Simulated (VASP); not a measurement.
# CdHg2Te3 (C2) in VASP: notebook, part 2 of 2

VASP 6.6.1. Earlier steps stand in the parts before.

### Step 3. Single point, PBE

This run uses another cell than the first one, of 34.11 Å³/atom.

The input, INCAR:

```
SYSTEM = CdHg2Te3
PREC     = Accurate       ! precision mode
ENCUT    = 520            ! plane-wave cutoff, eV
EDIFF    = 1E-6           ! SCF threshold, eV
ISMEAR   = 0              ! smearing method
SIGMA    = 0.1            ! smearing width, eV
LREAL    = .FALSE.        ! projectors in reciprocal space
LASPH    = .TRUE.         ! aspherical terms in the spheres
NELM     = 100            ! most SCF steps
ALGO     = Normal         ! electronic algorithm
ISIF     = 2              ! what is computed and relaxed
LWAVE    = .FALSE.        ! write WAVECAR
LCHARG   = .TRUE.         ! write CHGCAR
GGA      = PE             ! functional
LELF     = .TRUE.         ! ELF
LVHAR    = .TRUE.       
NBANDS   = 36             ! bands
```

The input, KPOINTS:

```
Automatic mesh
0
G
  6 6 2
  0 0 0
```

The input, POSCAR:

```
CdHg2Te3
1.0
    3.9562765600     -2.4575725091     -0.1603646007
    3.9562765600      2.4575725091     -0.1603646007
   -0.4133203742      0.0000000000     10.5403708991
Cd Hg Te
1 2 3
Direct
    0.3790263928      0.6209736072      0.5000000000
    0.6890460784      0.0012020328      0.8332875131
   -0.0012020328      0.3109539216      0.1667124869
    0.4849932139      0.0346456923      0.3421756521
    0.4827820400      0.5172179600      0.0000000000
   -0.0346456923      0.5150067861      0.6578243479
```

Potentials or basis: VASP PAW PBE potentials, release 64 (Cd, Hg, Te).

The run is started by

```bash
> cat potpaw_PBE.64/Cd/POTCAR potpaw_PBE.64/Hg/POTCAR potpaw_PBE.64/Te/POTCAR > POTCAR
> mpirun -np 1 vasp_std > vasp.out
```

OUTCAR:

```text
SYSTEM = CdHg2Te3
   PREC = Accurate
   ENCUT = 520
   EDIFF = 1E-6
   ISMEAR = 0
   LREAL = .FALSE.
   LASPH = .TRUE.
   NELM = 100
   ISIF = 2
   GGA = PE

 ion  position               nearest neighbor table
   1  0.379  0.621  0.500-   4 2.85   6 2.85   6 2.96   4 2.96
   2  0.689  0.001  0.833-   6 2.72   5 2.72   5 3.43   6 3.62   5 3.76
   3  0.999  0.311  0.167-   4 2.72   5 2.72   5 3.43   4 3.62   5 3.76
   4  0.485  0.035  0.342-   3 2.72   1 2.85   1 2.96   3 3.62
   5  0.483  0.517  0.000-   3 2.72   2 2.72   3 3.43   2 3.43   3 3.76   2 3.76
   6  0.965  0.515  0.658-   2 2.72   1 2.85   1 2.96   2 3.62

  LATTYP: Found a base centered monoclinic cell.
 ALAT       =     7.9190507068
 B/A-ratio  =     0.6206735125
 C/A-ratio  =     1.3320373816
 COS(beta)  =    -0.0796206768

  Lattice vectors:

 A1 = (   3.9562765600,  -2.4575725091,  -0.1603646007)
 A2 = (   3.9562765600,   2.4575725091,  -0.1603646007)
 A3 = (  -0.4133203742,   0.0000000000,  10.5403708991)

Analysis of symmetry for initial positions (statically):
=====================================================================
 Subroutine PRICEL returns:
 Original cell was already a primitive cell.
[... 176 lines left out ...]

  energy without entropy =      -11.66266492  energy(sigma->0) =      -11.66266492

 E-fermi :   3.0535     XC(G=0):  -8.8342

 val. band max:        2.6693439823   @ k =   0.0000   0.0000   0.5000
 cond. band min:       3.4368162504   @ k =   0.0000   0.0000   0.0000
 fundamental gap:      0.7674722681
 Fermi energy:         3.0535072228

 k-point     1 :       0.0000    0.0000    0.0000
  band No.  band energies     occupation
      1      -8.8231      2.00000
      2      -8.0756      2.00000
      3      -8.0586      2.00000
      4      -5.6521      2.00000
      5      -5.5057      2.00000
      6      -5.5053      2.00000
[... 925 lines left out ...]
     35       8.3888      0.00000
     36       8.8920      0.00000

 [... further k-points ...]
[... 5 lines left out ...]
  --------------------------------------------------------------------------------------
  -------------------------------------------------------------------------------------
  Total        0.0751989      0.1866442      0.1685210      0.0000000      0.0000000      0.0416053
  in kB        0.5887544      1.4612925      1.3194003      0.0000000      0.0000000      0.3257398
  external PRESSURE =       1.1231491 kB  Pullay stress =       0.0000000 kB

 VOLUME and BASIS-vectors are now :
 -----------------------------------------------------------------------------
  energy-cutoff  :      520.00
  volume of cell :      204.64
      direct lattice vectors                 reciprocal lattice vectors
     3.956276560 -2.457572509 -0.160364601     0.126582658 -0.203452797  0.004963695
     3.956276560  2.457572509 -0.160364601     0.126582658  0.203452797  0.004963695
    -0.413320374  0.000000000 10.540370899     0.003851739  0.000000000  0.095024360

 POSITION                                       TOTAL-FORCE (eV/Angst)
 -----------------------------------------------------------------------------------
      3.74962      0.59460      5.10982        -0.000000     -0.013324     -0.000000
      2.38640     -1.69043      8.67247        -0.002195     -0.002548     -0.009347
      5.11284     -1.69043      1.54717         0.002195     -0.002548      0.009347
      1.91441     -1.10676      3.52333         0.029000     -0.017715      0.029422
      3.95628      0.08463     -0.16036         0.000000      0.053850      0.000000
      5.58483     -1.10676      6.69632        -0.029000     -0.017715     -0.029422
 -----------------------------------------------------------------------------------
    total drift:                                0.000000      0.000397     -0.000000

  FREE ENERGIE OF THE ION-ELECTRON SYSTEM (eV)
  ---------------------------------------------------
  free  energy   TOTEN  =       -11.6626649217 eV

  energy  without entropy=      -11.6626649211  energy(sigma->0) =      -11.66266492
```

It took 3 min on 1 thread of Intel Xeon 8481C, shared host; peak memory 0.43 GiB.

Results:

```
Free energy            : -11.6627 eV
Pressure               : 0.1 GPa
Largest force          : 0.054 eV/Å
Band gap on the k mesh : 0.77 eV (least direct gap 0.84 eV)
```

Forces in eV/Å, atoms in the order of the input:
```
Cd   0.000 -0.013  0.000
Hg  -0.002 -0.003 -0.009
Hg   0.002 -0.003  0.009
Te   0.029 -0.018  0.029
Te   0.000  0.054  0.000
Te  -0.029 -0.018 -0.029
```

Stress tensor (GPa, compression positive):
```
0.06 0.00 0.03
0.00 0.15 0.00
0.03 0.00 0.13
```

Caveat: spin-orbit coupling is left out, which moves the levels of the heavy elements. A k mesh can miss the band edges.

### Step 4. Single point, PBE

The input, INCAR:

```
SYSTEM = CdHg2Te3
ALGO = Normal
EDIFF = 1E-6
ENCUT = 520
GGA = PE
ISIF = 2
ISMEAR = 0
LASPH = .TRUE.
LCHARG = .FALSE.
LREAL = .FALSE.
LWAVE = .FALSE.
NBANDS = 66
NELM = 60
PREC = Accurate
SIGMA = 0.1
```

The input, KPOINTS:

```
k-points
0
G
  4 2 2
  0 0 0
```

The input, POSCAR:

```
CdHg2Te3
1.0
    3.9556660058     -2.4563738431      0.0013677047
    3.9556660058      7.3691215292      0.0013677047
   -0.8354257182      0.0000000000     10.5001963771
Cd Hg Te
2 4 6
Direct
    0.6899716131      0.3100283869      0.5000000000
    0.1899716131      0.8100283869      0.5000000000
    0.6884932854      0.0007357526      0.8328234277
    0.1884932854      0.5007357526      0.8328234277
    0.1546497283      0.1561212336      0.1671765723
    0.6546497283      0.6561212336      0.1671765723
    0.5040128029      0.0173380290      0.3424027739
    0.0040128029      0.5173380290      0.3424027739
    0.7408860152      0.2591139848      0.0000000000
    0.2408860152      0.7591139848      0.0000000000
    0.2219865551      0.2566626130      0.6575972261
    0.7219865551      0.7566626130      0.6575972261
```

The run is started by

```bash
> cat potpaw_PBE.64/Cd/POTCAR potpaw_PBE.64/Hg/POTCAR potpaw_PBE.64/Te/POTCAR > POTCAR
> mpirun -np 1 vasp_std > vasp.out
```

Run time: 6.2 min. Hardware: 1 thread of Intel Xeon 8481C, shared host; peak memory 0.6 GiB.

It converged, with:

```yaml
Free_energy: -23.2912 eV
Pressure: 0.2 GPa
Largest_force: 0.037 eV/Å
Band_gap_on_the_k_mesh: 0.76 eV
```

Forces in eV/Å, atoms in the order of the input:
```
Cd   0.001 -0.005 -0.006
Cd   0.001 -0.005 -0.006
Hg   0.000 -0.001  0.000
Hg   0.000 -0.001  0.000
Hg  -0.003  0.001  0.003
Hg  -0.003  0.001  0.003
Te   0.021 -0.015  0.017
Te   0.021 -0.015  0.017
Te  -0.002  0.032 -0.017
Te  -0.002  0.032 -0.017
Te  -0.016 -0.013  0.003
Te  -0.016 -0.013  0.003
```

Stress tensor (GPa, compression positive):
```
 0.19 -0.08  0.01
-0.08  0.17  0.01
 0.01  0.01  0.15
```

Levels at points of the mesh, in eV from the valence-band top:
```
           k point  band 50  band 51  band 52  band 53  band 54  band 55  band 56  band 57  band 58  band 59
(0.00, 0.00, 0.00)    -0.83    -0.61    -0.49    -0.25    -0.08     0.76     0.91     1.79     2.19     2.24
(0.50, 0.00, 0.00)    -1.40    -1.25    -1.25    -0.71    -0.71     1.43     1.43     1.77     1.77     2.42
(0.00, 0.50, 0.00)    -1.09    -0.65    -0.65    -0.28    -0.28     1.55     1.55     2.09     2.09     2.46
(0.50, 0.50, 0.00)    -1.28    -1.23    -1.14    -0.84    -0.61     0.91     1.24     1.76     1.79     1.80
(0.00, 0.00, 0.50)    -0.85    -0.61    -0.51    -0.37     0.00     1.18     1.63     1.65     1.76     2.24
(0.50, 0.00, 0.50)    -1.70    -1.37    -1.37    -0.64    -0.64     1.68     1.68     1.92     1.92     2.45
(0.00, 0.50, 0.50)    -0.89    -0.68    -0.68    -0.44    -0.44     1.38     1.38     1.88     1.88     2.40
(0.50, 0.50, 0.50)    -1.34    -1.21    -0.86    -0.83    -0.61     1.18     1.21     1.76     1.76     2.12
```

Caveat: spin-orbit coupling is left out, which moves the levels of the heavy elements. A k mesh can miss the band edges.

### Step 5. The runs side by side

| cell | k mesh | gap on the mesh (eV) | pressure (GPa) | largest force (eV/Å) |
| --- | --- | --- | --- | --- |
| a = 4.547, b = 4.547, c = 10.150 Å, angles 90.0, 90.0, 60.0°, 6 atoms, atomic positions A | 6 × 6 × 2 | 0.65 | 5.0 | 0.82 |
| a = 4.660, b = 4.660, c = 10.548 Å, angles 93.9, 93.9, 63.7°, 6 atoms, atomic positions B | 6 × 6 × 2 | 0.77 | 0.1 | 0.05 |
| a = 4.656, b = 8.364, c = 10.533 Å, angles 92.1, 93.8, 93.6°, 12 atoms, atomic positions C | 4 × 2 × 2 | 0.76 | 0.2 | 0.04 |

Alike in all rows: task single point; level PBE; potentials or basis VASP PAW PBE potentials, release 64 (Cd, Hg, Te); no spin polarisation; cutoff (eV) 520; smearing gaussian 0.1 eV.

Caveats: spin-orbit coupling is left out, which moves the levels of the heavy elements; the cell stands under pressure (at least some runs).

Absolute energies hang on the potentials; compare differences alone.
